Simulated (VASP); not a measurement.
# CdTe in VASP: notebook

The runs below take CdTe through single point, relaxation of the atoms, with PBE+D3(BJ).

Program: VASP 6.6.1. These are calculated values, not measurements. Logs are shortened: lines on timing, memory, paths and dates and some standing lists are left out, and cuts for length are marked.

## 1. The cell of the first run

The cell holds a slab with vacuum, 4 atoms: a = 4.680 Å, b = 4.680 Å, c = 18.560 Å, α = 90.00°, β = 90.00°, γ = 120.00°.

## 2. Single point, PBE+D3(BJ) (layers slid over each other, then relaxed in part)

INCAR

```
SYSTEM = CdTe
ALGO = Normal
DIPOL = 0.5 0.5 0.378
EDIFF = 1E-6
ENCUT = 400
GGA = PE
GGA_COMPAT = .FALSE.
IDIPOL = 3
ISIF = 2
ISMEAR = 0
IVDW = 12
LASPH = .TRUE.
LCHARG = .TRUE.
LDIPOL = .TRUE.
LELF = .TRUE.
LREAL = .FALSE.
LVACPOTAV = .TRUE.
LVHAR = .TRUE.
LWAVE = .FALSE.
NBANDS = 26
NELM = 120
NELMDL = -8
PREC = Accurate
SIGMA = 0.05
```

KPOINTS

```
k-points
0
G
  6 6 1
  0 0 0
```

POSCAR

```
CdTe
1.0
    4.6795460501      0.0000000000      0.0000000000
   -2.3397730250      4.0526057576      0.0000000000
    0.0000000000      0.0000000000     18.5599064158
Cd Te
2 2
Direct
    0.3333333333      0.6666666667      0.2739023021
    0.3333333333      1.6666666667      0.5130673758
    0.6666666667      0.3333333333      0.2424581191
    0.6666666667      1.3333333333      0.4828080396
```

Potentials or basis: VASP PAW PBE potentials, release 64 (Cd, Te).

The run is started by

```
> cat potpaw_PBE.64/Cd/POTCAR potpaw_PBE.64/Te/POTCAR > POTCAR
> mpirun -np 1 vasp_std > vasp.out
```

OUTCAR:

```text
SYSTEM = CdTe
   EDIFF = 1E-6
   ENCUT = 400
   GGA = PE
   ISIF = 2
   ISMEAR = 0
   IVDW = 12
   LASPH = .TRUE.
   LREAL = .FALSE.
   NELM = 120
   NELMDL = -8
   PREC = Accurate
 IVDW          = 12

 ion  position               nearest neighbor table
   1  0.333  0.667  0.274-   3 2.76   3 2.76   3 2.76
   2  0.333  0.667  0.513-   4 2.76   4 2.76   4 2.76
   3  0.667  0.333  0.242-   1 2.76   1 2.76   1 2.76
   4  0.667  0.333  0.483-   2 2.76   2 2.76   2 2.76

  LATTYP: Found a hexagonal cell.
 ALAT       =     4.6795460501
 C/A-ratio  =     3.9661766798

  Lattice vectors:

 A1 = (   4.6795460501,   0.0000000000,   0.0000000000)
 A2 = (  -2.3397730250,   4.0526057576,   0.0000000000)
 A3 = (   0.0000000000,   0.0000000000,  18.5599064158)

Analysis of symmetry for initial positions (statically):
=====================================================================
 Subroutine PRICEL returns:
 Original cell was already a primitive cell.

 Routine SETGRP: Setting up the symmetry group for a
 hexagonal supercell.

 Subroutine GETGRP returns: Found  6 space group operations
 (whereof  6 operations were pure point group operations)
 out of a pool of 24 trial point group operations.

The static configuration has the point symmetry C_3v.

Analysis of symmetry for dynamics (positions and initial velocities):
=====================================================================
 Subroutine PRICEL returns:
 Original cell was already a primitive cell.

 Routine SETGRP: Setting up the symmetry group for a
 hexagonal supercell.

 Subroutine GETGRP returns: Found  6 space group operations
 (whereof  6 operations were pure point group operations)
 out of a pool of 24 trial point group operations.

The dynamic configuration has the point symmetry C_3v.

 Subroutine INISYM returns: Found  6 space group operations
 (whereof  6 operations are pure point group operations),
 and found     1 'primitive' translations

----------------------------------------------------------------------------------------

                                     Primitive cell

  volume of cell :     351.9767

  direct lattice vectors                    reciprocal lattice vectors
     4.679546050  0.000000000  0.000000000     0.213695942  0.123377409  0.000000000
    -2.339773025  4.052605758  0.000000000     0.000000000  0.246754819  0.000000000
     0.000000000  0.000000000 18.559906416     0.000000000  0.000000000  0.053879582

  length of vectors
     4.679546050  4.679546050 18.559906416     0.246754819  0.246754819  0.053879582

  position of ions in fractional coordinates (direct lattice)
     0.333333333  0.666666667  0.273902302
     0.333333333  0.666666667  0.513067376
     0.666666667  0.333333333  0.242458119
     0.666666667  0.333333333  0.482808040

  ion indices of the primitive-cell ions
   primitive index   ion index
                 1           1
                 2           2
                 3           3
                 4           4

----------------------------------------------------------------------------------------

 KPOINTS: k-points

Automatic generation of k-mesh.
 Grid dimensions read from file:
 generate k-points for:    6    6    1

 Generating k-lattice:

  Cartesian coordinates                     Fractional coordinates (reciprocal lattice)
     0.035615990  0.020562902  0.000000000     0.166666667  0.000000000  0.000000000
     0.000000000  0.041125803  0.000000000     0.000000000  0.166666667  0.000000000
     0.000000000  0.000000000  0.053879582     0.000000000  0.000000000  1.000000000

  Length of vectors
     0.041125803  0.041125803  0.053879582

  Shift w.r.t. Gamma in fractional coordinates (k-lattice)
     0.000000000  0.000000000  0.000000000

 Subroutine IBZKPT returns following result:
 ===========================================

 Found      7 irreducible k-points:

 Following reciprocal coordinates:
            Coordinates               Weight
  0.000000  0.000000  0.000000      1.000000
  0.166667  0.000000  0.000000      6.000000
  0.333333 -0.000000  0.000000      6.000000
  0.500000 -0.000000  0.000000      3.000000
  0.166667  0.166667  0.000000      6.000000
  0.333333  0.166667  0.000000     12.000000
  0.333333  0.333333  0.000000      2.000000
   k-points           NKPTS =      7   k-points in BZ     NKDIM =      7   number of bands    NBANDS=     26
   number of dos      NEDOS =    301   number of ions     NIONS =      4
   total plane-waves  NPLWV = 129024
   dimension x,y,z NGX =    32 NGY =   32 NGZ =  126
   dimension x,y,z NGXF=    64 NGYF=   64 NGZF=  252
   ions per type =               2   2
   NGX,Y,Z   is equivalent  to a cutoff of  11.37, 11.37, 11.29 a.u.
   NGXF,Y,Z  is equivalent  to a cutoff of  22.74, 22.74, 22.57 a.u.
 SYSTEM =  CdTe
   PREC   = accura    normal or accurate (medium, high low for compatibility)
   ISTART =      0    job   : 0-new  1-cont  2-samecut
   ICHARG =      2    charge: 1-file 2-atom 10-const
   ISPIN  =      1    spin polarized calculation?
   LNONCOLLINEAR =      F non collinear calculations
   LSORBIT =      F    spin-orbit coupling
   LASPH  =      T    aspherical Exc in radial PAW
   ENCUT  =  400.0 eV  29.40 Ry    5.42 a.u.   7.63  7.63 30.27*2*pi/ulx,y,z
   NELM   =    120;   NELMIN=  2; NELMDL= -8     # of ELM steps
   EDIFF  = 0.1E-05   stopping-criterion for ELM
   LREAL  =      F    real-space projection
   EDIFFG = 0.1E-04   stopping-criterion for IOM
   NSW    =      0    number of steps for IOM
   IBRION =     -1    ionic relax: 0-MD 1-quasi-New 2-CG
   NFREE  =      0    steps in history (QN), initial steepest desc. (CG)
   ISIF   =      2    stress and relaxation
   ISYM   =      2    0-nonsym 1-usesym 2-fastsym
   POTIM  = 0.5000    time-step for ionic-motion
   TEBEG  =    0.0;   TEEND  =   0.0 temperature during run
   PSTRESS=    0.0 pullay stress
   NELECT =      36.0000    total number of electrons
   NUPDOWN=      -1.0000    fix difference up-down
   EMIN   =  10.00;   EMAX   =-10.00  energy-range for DOS
   EFERMI =   0.00;   METHOD = LEGACY
   ISMEAR =     0;   SIGMA  =   0.05  broadening in eV -4-tet -1-fermi 0-gaus
   EFERMI_NEDOS =   21; number of points for ismear=-14 and -15
   IALGO  =     38    algorithm
   IMIX   =      4    mixing-type and parameters
     AMIX     =   0.40;   BMIX     =  1.00
     AMIX_MAG =   1.60;   BMIX_MAG =  1.00
  volume/ion in A,a.u.               =      87.99       593.81
  Fermi-wavevector in a.u.,A,eV,Ry     =   0.765604  1.446782  7.975055  0.586150
  Thomas-Fermi vector in A             =   1.865761
   LORBIT       =      0    0 simple, 1 ext, 2 COOP (PROOUT), +10 PAW based schemes
   GGA     = PE    functional components
   LHFCALC =     F    Hartree Fock is set to
   AEXX    =    0.0000 exact exchange contribution
   IVDW    =    12    specifies the selected vdW correction
   LEPSILON=     F    determine dielectric tensor
   LRPA    =     F    only Hartree local field effects (RPA)
 non-spin polarized calculation
 Gauss-broadening in eV      SIGMA  =   0.05
  energy-cutoff  :      400.00
  volume of cell :      351.98
 maximum number of plane-waves:      6421
 NGX is ok and might be reduce to    32
   NGX = 15   NGY = 15   NGZ = 61

 number of electron      36.0000004 magnetization

 dipolmoment           0.000000      0.000000     -0.155576 electrons x Angstroem

 Free energy of the ion-electron system (eV)
  ---------------------------------------------------
  ext. energy  EPLUGINS =         0.00000000
  ---------------------------------------------------
  free energy    TOTEN  =        -8.56851793 eV

  energy without entropy =       -8.56851793  energy(sigma->0) =       -8.56851793

 E-fermi :  -1.9487     XC(G=0):  -4.0993

 val. band max:       -2.1875561039   @ k =   0.0000   0.0000   0.0000
 cond. band min:      -1.6125371720   @ k =   0.0000   0.0000   0.0000
 fundamental gap:      0.5750189319
 Fermi energy:        -1.9486929103

 k-point     1 :       0.0000    0.0000    0.0000
  band No.  band energies     occupation
      1     -13.2667      2.00000
      2     -12.5285      2.00000
      3     -10.9200      2.00000
      4     -10.9200      2.00000
      5     -10.6675      2.00000
      6     -10.6675      2.00000
[... 18 lines left out ...]
     25       2.8024      0.00000
     26       3.1796      0.00000

 k-point     2 :       0.1667    0.0000    0.0000
  band No.  band energies     occupation
      1     -13.1964      2.00000
      2     -12.4595      2.00000
      3     -10.8910      2.00000
      4     -10.8877      2.00000
      5     -10.6796      2.00000
      6     -10.6677      2.00000
[... 18 lines left out ...]
     25       3.0427      0.00000
     26       3.1228      0.00000

 k-point     3 :       0.3333   -0.0000    0.0000
  band No.  band energies     occupation
      1     -13.0580      2.00000
      2     -12.3241      2.00000
      3     -10.8332      2.00000
      4     -10.8098      2.00000
      5     -10.6970      2.00000
      6     -10.6651      2.00000
[... 18 lines left out ...]
     25       3.9026      0.00000
     26       4.4281      0.00000

 k-point     4 :       0.5000   -0.0000    0.0000
  band No.  band energies     occupation
      1     -12.9910      2.00000
      2     -12.2589      2.00000
      3     -10.8055      2.00000
      4     -10.7743      2.00000
      5     -10.6988      2.00000
      6     -10.6614      2.00000
[... 18 lines left out ...]
     25       4.4595      0.00000
     26       4.6351      0.00000

 k-point     5 :       0.1667    0.1667    0.0000
  band No.  band energies     occupation
      1     -13.0922      2.00000
      2     -12.3575      2.00000
      3     -10.8572      2.00000
      4     -10.8220      2.00000
      5     -10.6934      2.00000
      6     -10.6676      2.00000
[... 18 lines left out ...]
     25       3.1256      0.00000
     26       3.8295      0.00000

 k-point     6 :       0.3333    0.1667    0.0000
  band No.  band energies     occupation
      1     -12.9913      2.00000
      2     -12.2591      2.00000
      3     -10.8112      2.00000
      4     -10.7733      2.00000
      5     -10.7007      2.00000
      6     -10.6680      2.00000
[... 18 lines left out ...]
     25       3.9917      0.00000
     26       4.2934      0.00000

 k-point     7 :       0.3333    0.3333    0.0000
  band No.  band energies     occupation
      1     -12.9589      2.00000
      2     -12.2276      2.00000
      3     -10.7920      2.00000
      4     -10.7667      2.00000
      5     -10.7001      2.00000
      6     -10.6780      2.00000
[... 18 lines left out ...]
     25       3.6401      0.00000
     26       4.6174      0.00000

------------------------ aborting loop because EDIFF is reached ----------------------------------------

 Edisp (eV)   -0.81818

 E8    (eV) :    -0.3779

  FORCE on cell =-STRESS in cart. coord.  units (eV):
  Direction    XX          YY          ZZ          XY          YZ          ZX
  --------------------------------------------------------------------------------------
  -------------------------------------------------------------------------------------
  Total      -0.58700    -0.58700    -0.25630    -0.00000     0.00000     0.00000
  in kB      -2.67197    -2.67197    -1.16665    -0.00000     0.00000     0.00000
  external pressure =       -2.17 kB  Pullay stress =        0.00 kB

 VOLUME and BASIS-vectors are now :
 -----------------------------------------------------------------------------
  energy-cutoff  :      400.00
  volume of cell :      351.98
      direct lattice vectors                 reciprocal lattice vectors
     4.679546050  0.000000000  0.000000000     0.213695942  0.123377409  0.000000000
    -2.339773025  4.052605758  0.000000000     0.000000000  0.246754819  0.000000000
     0.000000000  0.000000000 18.559906416     0.000000000  0.000000000  0.053879582

 POSITION                                       TOTAL-FORCE (eV/Angst)
 -----------------------------------------------------------------------------------
     -0.00000      2.70174      5.08360         0.000000      0.000000      0.005445
     -0.00000      2.70174      9.52248        -0.000000     -0.000000      0.007513
      2.33977      1.35087      4.50000         0.000000     -0.000000     -0.007877
      2.33977      1.35087      8.96087         0.000000     -0.000000     -0.005082
 -----------------------------------------------------------------------------------
    total drift:                                0.000001     -0.000000      0.000757

  FREE ENERGIE OF THE ION-ELECTRON SYSTEM (eV)
  ---------------------------------------------------
  free  energy   TOTEN  =        -9.3867000989 eV

  energy  without entropy=       -9.3867000989  energy(sigma->0) =       -9.38670010

 vacuum level on the upper side and lower side of the slab         2.107         3.591
```

Wall time 98 s (1 thread of Intel Xeon (Emerald Rapids), shared host); peak memory 0.36 GiB.

What came out:

- Free energy: -9.3867 eV
- Largest force: 0.008 eV/Å
- Band gap on the k mesh: 0.58 eV
- Dispersion energy per atom: -0.205 eV

Forces on the atoms (eV/Å):
```
Cd   0.000  0.000  0.005
Cd   0.000  0.000  0.008
Te   0.000  0.000 -0.008
Te   0.000  0.000 -0.005
```

Levels at points of the mesh, in eV from the valence-band top:
```
           k point  band 15  band 16  band 17  band 18  band 19  band 20  band 21  band 22
(0.00, 0.00, 0.00)    -0.73    -0.73     0.00     0.00     0.58     1.34     3.34     4.62
(0.50, 0.00, 0.00)    -1.80    -1.25    -1.06    -0.22     1.76     2.16     3.01     3.79
```

Caveat: the cell differs from its parent crystal (layers slid over each other, then relaxed in part); semilocal functionals underestimate gaps, and a narrow one can read as zero; spin-orbit coupling is left out, which moves the levels of the heavy elements.

[end of part 1 of 2]
